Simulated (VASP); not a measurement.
# ScCu (R-3m) in VASP: single point with LDA

Aim: the single point of ScCu with LDA.

All numbers are computed with VASP 6.6.1; they aren't measurements. Logs are shortened: lines on timing, memory, paths and dates and some standing lists are left out, and cuts for length are marked.

## 1. The cell of the first run

Symmetry: R-3m, No. 166, trigonal system. Conventional cell: a = 4.559 Å, b = 4.559 Å, c = 5.752 Å, α = 90.00°, β = 90.00°, γ = 120.00°. Within 3.7 Å of Sc (site symmetry -3m) lie 8 Cu at 2.80 to 2.88 Å and 6 Sc at 3.26 Å. Within 3.7 Å of Cu (site symmetry -3m) lie 8 Sc at 2.80 to 2.88 Å and 6 Cu at 3.26 Å.

## 2. Single point, LDA (equal xy, yz and zx shear strains of +2 %)

The input, INCAR:

```
ALGO = Normal
EDIFF = 1E-6
ENCUT = 520
ISIF = 2
ISMEAR = -1
LASPH = True
LCHARG = False
LREAL = False
LWAVE = False
NBANDS = 18
NELM = 60
PREC = Accurate
SIGMA = 0.05
```

The input, KPOINTS:

```
k-points
0
Gamma
  11 11 11
```

The input, POSCAR:

```
ScCu
1.0
    3.2560000000      0.0325600000      0.0325600000
    0.0325600000      3.2560000000      0.0325600000
    0.0325600000      0.0325600000      3.2560000000
Sc Cu
1 1
Direct
    0.5000000000      0.5000000000      0.5000000000
    0.0000000000      0.0000000000      0.0000000000
```

Potentials or basis: VASP PAW LDA potentials, release 64 (Sc_sv, Cu).

The run is started by

```
> cat potpaw_LDA.64/Sc_sv/POTCAR potpaw_LDA.64/Cu/POTCAR > POTCAR
> mpirun -np 1 vasp_std > vasp.out
```

OUTCAR:

```text
EDIFF = 1E-6
   ENCUT = 520
   ISIF = 2
   ISMEAR = -1
   LASPH = True
   LREAL = False
   NELM = 60
   PREC = Accurate

 ion  position               nearest neighbor table
   1  0.500  0.500  0.500-   2 2.80   2 2.80   2 2.80   2 2.80   2 2.80   2 2.80   2 2.88   2 2.88

   2  0.000  0.000  0.000-   1 2.80   1 2.80   1 2.80   1 2.80   1 2.80   1 2.80   1 2.88   1 2.88

  LATTYP: Found a trigonal (rhomboedric) cell.
 ALAT       =     3.2563255837
 COS(alpha) =     0.0200959808

  Lattice vectors:

 A1 = (   3.2560000000,   0.0325600000,   0.0325600000)
 A2 = (   0.0325600000,   3.2560000000,   0.0325600000)
 A3 = (   0.0325600000,   0.0325600000,   3.2560000000)

Analysis of symmetry for initial positions (statically):
=====================================================================
 Subroutine PRICEL returns:
 Original cell was already a primitive cell.

 Routine SETGRP: Setting up the symmetry group for a
 trigonal (rhombohedral) supercell.

 Subroutine GETGRP returns: Found 12 space group operations
 (whereof 12 operations were pure point group operations)
 out of a pool of 12 trial point group operations.

The static configuration has the point symmetry D_3d.

Analysis of symmetry for dynamics (positions and initial velocities):
=====================================================================
 Subroutine PRICEL returns:
 Original cell was already a primitive cell.

 Routine SETGRP: Setting up the symmetry group for a
 trigonal (rhombohedral) supercell.

 Subroutine GETGRP returns: Found 12 space group operations
 (whereof 12 operations were pure point group operations)
 out of a pool of 12 trial point group operations.

The dynamic configuration has the point symmetry D_3d.

 Subroutine INISYM returns: Found 12 space group operations
 (whereof 12 operations are pure point group operations),
 and found     1 'primitive' translations

----------------------------------------------------------------------------------------

                                     Primitive cell

  volume of cell :      34.5083

  direct lattice vectors                    reciprocal lattice vectors
     3.256000000  0.032560000  0.032560000     0.307186136 -0.003041447 -0.003041447
     0.032560000  3.256000000  0.032560000    -0.003041447  0.307186136 -0.003041447
     0.032560000  0.032560000  3.256000000    -0.003041447 -0.003041447  0.307186136

  length of vectors
     3.256325584  3.256325584  3.256325584     0.307216248  0.307216248  0.307216248

  position of ions in fractional coordinates (direct lattice)
     0.500000000  0.500000000  0.500000000
     0.000000000  0.000000000  0.000000000

  ion indices of the primitive-cell ions
   primitive index   ion index
                 1           1
                 2           2

----------------------------------------------------------------------------------------

 KPOINTS: k-points

Automatic generation of k-mesh.
 Grid dimensions read from file:
 generate k-points for:   11   11   11

 Generating k-lattice:

  Cartesian coordinates                     Fractional coordinates (reciprocal lattice)
     0.027926012 -0.000276495 -0.000276495     0.090909091  0.000000000  0.000000000
    -0.000276495  0.027926012 -0.000276495     0.000000000  0.090909091  0.000000000
    -0.000276495 -0.000276495  0.027926012     0.000000000  0.000000000  0.090909091

  Length of vectors
     0.027928750  0.027928750  0.027928750

  Shift w.r.t. Gamma in fractional coordinates (k-lattice)
     0.000000000  0.000000000  0.000000000

 Subroutine IBZKPT returns following result:
 ===========================================

 Found    146 irreducible k-points:

 Following reciprocal coordinates:
            Coordinates               Weight
  0.000000  0.000000  0.000000      1.000000
  0.090909 -0.000000 -0.000000      6.000000
  0.181818 -0.000000 -0.000000      6.000000
  0.272727 -0.000000 -0.000000      6.000000
  0.363636 -0.000000 -0.000000      6.000000
  0.454545 -0.000000 -0.000000      6.000000
[... 16 lines left out ...]
 -0.272727  0.181818  0.000000     12.000000
 -0.181818  0.181818  0.000000      6.000000
 [... further k-points ...]
   k-points           NKPTS =    146   k-points in BZ     NKDIM =    146   number of bands    NBANDS=     18
   number of dos      NEDOS =    301   number of ions     NIONS =      2
   total plane-waves  NPLWV =  13824
   dimension x,y,z NGX =    24 NGY =   24 NGZ =   24
   dimension x,y,z NGXF=    48 NGYF=   48 NGZF=   48
   ions per type =               1   1
   NGX,Y,Z   is equivalent  to a cutoff of  12.25, 12.25, 12.25 a.u.
   NGXF,Y,Z  is equivalent  to a cutoff of  24.51, 24.51, 24.51 a.u.
 SYSTEM =  unknown system
   PREC   = accura    normal or accurate (medium, high low for compatibility)
   ISTART =      0    job   : 0-new  1-cont  2-samecut
   ICHARG =      2    charge: 1-file 2-atom 10-const
   ISPIN  =      1    spin polarized calculation?
   LNONCOLLINEAR =      F non collinear calculations
   LSORBIT =      F    spin-orbit coupling
   LASPH  =      T    aspherical Exc in radial PAW
   ENCUT  =  520.0 eV  38.22 Ry    6.18 a.u.   6.05  6.05  6.05*2*pi/ulx,y,z
   NELM   =     60;   NELMIN=  2; NELMDL= -5     # of ELM steps
   EDIFF  = 0.1E-05   stopping-criterion for ELM
   LREAL  =      F    real-space projection
   EDIFFG = 0.1E-04   stopping-criterion for IOM
   NSW    =      0    number of steps for IOM
   IBRION =     -1    ionic relax: 0-MD 1-quasi-New 2-CG
   NFREE  =      0    steps in history (QN), initial steepest desc. (CG)
   ISIF   =      2    stress and relaxation
   ISYM   =      2    0-nonsym 1-usesym 2-fastsym
   POTIM  = 0.5000    time-step for ionic-motion
   TEBEG  =    0.0;   TEEND  =   0.0 temperature during run
   PSTRESS=    0.0 pullay stress
   NELECT =      22.0000    total number of electrons
   NUPDOWN=      -1.0000    fix difference up-down
   EMIN   =  10.00;   EMAX   =-10.00  energy-range for DOS
   EFERMI =   0.00;   METHOD = LEGACY
   ISMEAR =    -1;   SIGMA  =   0.05  broadening in eV -4-tet -1-fermi 0-gaus
   EFERMI_NEDOS =   21; number of points for ismear=-14 and -15
   IALGO  =     38    algorithm
   IMIX   =      4    mixing-type and parameters
     AMIX     =   0.40;   BMIX     =  1.00
     AMIX_MAG =   1.60;   BMIX_MAG =  1.00
  volume/ion in A,a.u.               =      17.25       116.44
  Fermi-wavevector in a.u.,A,eV,Ry     =   1.408990  2.662604 27.010992  1.985252
  Thomas-Fermi vector in A             =   2.531091
   LORBIT       =      0    0 simple, 1 ext, 2 COOP (PROOUT), +10 PAW based schemes
   GGA     = CA    functional components
   LHFCALC =     F    Hartree Fock is set to
   AEXX    =    0.0000 exact exchange contribution
   IVDW    =     0    specifies the selected vdW correction
   LEPSILON=     F    determine dielectric tensor
   LRPA    =     F    only Hartree local field effects (RPA)
 non-spin polarized calculation
  energy-cutoff  :      520.00
  volume of cell :       34.51
 maximum number of plane-waves:       946
   NGX = 13   NGY = 13   NGZ = 13

 number of electron      21.9999980 magnetization

 Free energy of the ion-electron system (eV)
  ---------------------------------------------------
  ext. energy  EPLUGINS =         0.00000000
  ---------------------------------------------------
  free energy    TOTEN  =       -11.90126354 eV

  energy without entropy =      -11.88697728  energy(sigma->0) =      -11.89412041

 E-fermi :   5.2697     XC(G=0): -11.4308

 val. band max:        5.2501930661   @ k =   0.3636   0.3636   0.1818
 cond. band min:       5.2769090008   @ k =   0.2727   0.0909   0.0909
 fundamental gap:      0.0267159347
 Fermi energy:         5.2697365938

 k-point     1 :       0.0000    0.0000    0.0000
  band No.  band energies     occupation
      1     -43.8240      2.00000
      2     -22.6822      2.00000
      3     -22.6822      2.00000
      4     -22.6783      2.00000
      5      -1.7691      2.00000
      6       1.4051      2.00000
[... 10 lines left out ...]
     17      12.0423      0.00000
     18      12.0812      0.00000

 k-point     2 :       0.0909   -0.0000   -0.0000
  band No.  band energies     occupation
      1     -43.8222      2.00000
      2     -22.7005      2.00000
      3     -22.6807      2.00000
      4     -22.6779      2.00000
      5      -1.6339      2.00000
      6       1.4344      2.00000
[... 10 lines left out ...]
     17      12.4021      0.00000
     18      12.4075      0.00000

 k-point     3 :       0.1818   -0.0000   -0.0000
  band No.  band energies     occupation
      1     -43.8173      2.00000
      2     -22.7523      2.00000
      3     -22.6765      2.00000
      4     -22.6738      2.00000
      5      -1.2380      2.00000
      6       1.5150      2.00000
[... 10 lines left out ...]
     17      13.2512      0.00000
     18      13.2887      0.00000

 k-point     4 :       0.2727   -0.0000   -0.0000
  band No.  band energies     occupation
      1     -43.8109      2.00000
      2     -22.8194      2.00000
      3     -22.6709      2.00000
      4     -22.6683      2.00000
      5      -0.6130      2.00000
      6       1.6254      2.00000
[... 10 lines left out ...]
     17      14.3754      0.00000
     18      14.4560      0.00000

 k-point     5 :       0.3636   -0.0000   -0.0000
  band No.  band energies     occupation
      1     -43.8050      2.00000
      2     -22.8805      2.00000
      3     -22.6659      2.00000
      4     -22.6632      2.00000
      5       0.1690      2.00000
      6       1.7323      2.00000
[... 10 lines left out ...]
     17      15.6642      0.00000
     18      15.7800      0.00000

 k-point     6 :       0.4545   -0.0000   -0.0000
  band No.  band energies     occupation
      1     -43.8015      2.00000
      2     -22.9165      2.00000
      3     -22.6628      2.00000
      4     -22.6602      2.00000
      5       0.8717      2.00000
      6       1.7987      2.00000
[... 10 lines left out ...]
     17      16.6199      0.00000
     18      17.0268      0.00000

 k-point     7 :       0.0909    0.0909   -0.0000
  band No.  band energies     occupation
      1     -43.8204      2.00000
      2     -22.6990      2.00000
      3     -22.6983      2.00000
      4     -22.6776      2.00000
      5      -1.5067      2.00000
      6       1.4609      2.00000
[... 10 lines left out ...]
     17      11.9341      0.00000
     18      12.6938      0.00000

 k-point     8 :       0.1818    0.0909   -0.0000
  band No.  band energies     occupation
      1     -43.8155      2.00000
      2     -22.7501      2.00000
      3     -22.6940      2.00000
      4     -22.6734      2.00000
      5      -1.1233      2.00000
      6       1.5330      2.00000
[... 10 lines left out ...]
     17      12.6434      0.00000
     18      13.4753      0.00000
[... 229 lines left out ...]
     17      13.2867      0.00000
     18      15.9990      0.00000

 k-point    20 :       0.4545    0.1818   -0.0000
  band No.  band energies     occupation
      1     -43.7952      2.00000
      2     -22.9059      2.00000
      3     -22.7278      2.00000
      4     -22.6552      2.00000
      5       1.0192      2.00000
      6       1.6503      2.00000
[... 10 lines left out ...]
     17      14.0550      0.00000
     18      15.6142      0.00000

 k-point    21 :      -0.4545    0.1818    0.0000
  band No.  band energies     occupation
      1     -43.7952      2.00000
      2     -22.9061      2.00000
      3     -22.7280      2.00000
      4     -22.6552      2.00000
      5       1.0477      2.00000
      6       1.6677      2.00000
[... 10 lines left out ...]
     17      13.8253      0.00000
     18      15.8981      0.00000

 k-point    22 :      -0.3636    0.1818    0.0000
  band No.  band energies     occupation
      1     -43.7986      2.00000
      2     -22.8710      2.00000
      3     -22.7320      2.00000
      4     -22.6583      2.00000
      5       0.5227      2.00000
      6       1.7096      2.00000
[... 10 lines left out ...]
     17      12.9945      0.00000
     18      16.1829      0.00000

 k-point    23 :      -0.2727    0.1818    0.0000
  band No.  band energies     occupation
      1     -43.8044      2.00000
      2     -22.8115      2.00000
      3     -22.7383      2.00000
      4     -22.6636      2.00000
      5      -0.1496      2.00000
      6       1.6712      2.00000
[... 10 lines left out ...]
     17      12.1612      0.00000
     18      15.1246      0.00000

 k-point    24 :      -0.1818    0.1818    0.0000
  band No.  band energies     occupation
      1     -43.8107      2.00000
      2     -22.7495      2.00000
      3     -22.7414      2.00000
      4     -22.6692      2.00000
      5      -0.7237      2.00000
      6       1.6046      2.00000
[... 10 lines left out ...]
     17      11.5845      0.00000
     18      14.2035      0.00000

 [... further k-points ...]

------------------------ aborting loop because EDIFF is reached ----------------------------------------

  FORCE on cell =-STRESS in cart. coord.  units (eV):
  Direction    XX          YY          ZZ          XY          YZ          ZX
  --------------------------------------------------------------------------------------
  -------------------------------------------------------------------------------------
  Total       -1.4866983     -1.4866983     -1.4866983     -0.1650536     -0.1650536     -0.1650536
  in kB      -69.0255192    -69.0255192    -69.0255192     -7.6632290     -7.6632290     -7.6632290
  external PRESSURE =     -69.0255192 kB  Pullay stress =       0.0000000 kB

 VOLUME and BASIS-vectors are now :
 -----------------------------------------------------------------------------
  energy-cutoff  :      520.00
  volume of cell :       34.51
      direct lattice vectors                 reciprocal lattice vectors
     3.256000000  0.032560000  0.032560000     0.307186136 -0.003041447 -0.003041447
     0.032560000  3.256000000  0.032560000    -0.003041447  0.307186136 -0.003041447
     0.032560000  0.032560000  3.256000000    -0.003041447 -0.003041447  0.307186136

 POSITION                                       TOTAL-FORCE (eV/Angst)
 -----------------------------------------------------------------------------------
      1.66056      1.66056      1.66056         0.000000     -0.000000      0.000000
      0.00000      0.00000      0.00000        -0.000000      0.000000      0.000000
 -----------------------------------------------------------------------------------
    total drift:                                0.000000      0.000000     -0.000000

  FREE ENERGIE OF THE ION-ELECTRON SYSTEM (eV)
  ---------------------------------------------------
  free  energy   TOTEN  =       -11.9012635363 eV

  energy  without entropy=      -11.8869772813  energy(sigma->0) =      -11.89412041
```

Run time: 40 s. Hardware: 1 thread of Oxide Virtual Turin-like, shared host; peak memory 0.17 GiB.

What came out:

```
Free energy            : -11.9013 eV
Pressure               : -6.9 GPa
Band gap on the k mesh : zero (bands 11 and 12 overlap by 1.85 eV)
```

Stress tensor (GPa, compression positive):
```
-6.90 -0.77 -0.77
-0.77 -6.90 -0.77
-0.77 -0.77 -6.90
```

Levels at points of the mesh, in eV from the Fermi level:
```tsv
k point	band 8	band 9	band 10	band 11	band 12	band 13	band 14	band 15
(0.00, 0.00, 0.00)	-3.07	-3.07	-2.99	0.48	0.48	3.11	3.13	3.13
```

Caveat: the cell differs from its parent crystal (equal xy, yz and zx shear strains of +2 %); the cell stands under tension.

The gap in the log of VASP goes by the Fermi energy; the results here count the filled bands.